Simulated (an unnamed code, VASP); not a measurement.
BaTiO3 in VASP and in the unnamed code

```
Ba Ti O
1.0
     4.02922    2.86802   -2.87636
     4.02922   -2.86802    2.87636
     0.00000   -2.86802   -2.87636
Ba Ti O
2 2 6
Direct
  0.00000 0.00000 0.00000
  0.50000 0.50000 0.00000
  0.99380 0.50620 0.48760
  0.49380 0.00620 0.48760
  0.75630 0.24370 0.51260
  0.25630 0.74370 0.51260
  0.75408 0.74592 0.49476
  0.25408 0.24592 0.49476
  0.99738 0.50262 0.00816
  0.49738 0.00262 0.00816
```

Alike in both runs: task single point; functional r2SCAN; k mesh 5 × 5 × 6; no spin polarisation.

|  | VASP | unnamed code |
| --- | --- | --- |
| version | VASP 6.6.1 | unnamed code |
| potentials or method | VASP PAW PBE potentials, release 64 (Ba_sv, Ti_sv, O) | PAW plane waves |
| plane-wave cutoff (eV) | 520 | 500 |
| occupations | methfessel-paxton of order 1, width 0.0241 eV | cold, width 0.0241 eV |
| valence electrons in the cell | 80 | 80 |

|  | VASP | unnamed code | unnamed code less VASP |
| --- | --- | --- | --- |
| gap on the k mesh at the Fermi level (eV) | 2.16 | 2.18 | +0.018 |
| pressure (GPa) | -4.5 | -6.2 | -1.75 |
| rms of the force components (eV/Å) | 0.176 | 0.199 | +0.0235 |

VASP's potentials were made for PBE, not for r2SCAN.

Spin-orbit coupling is off throughout.
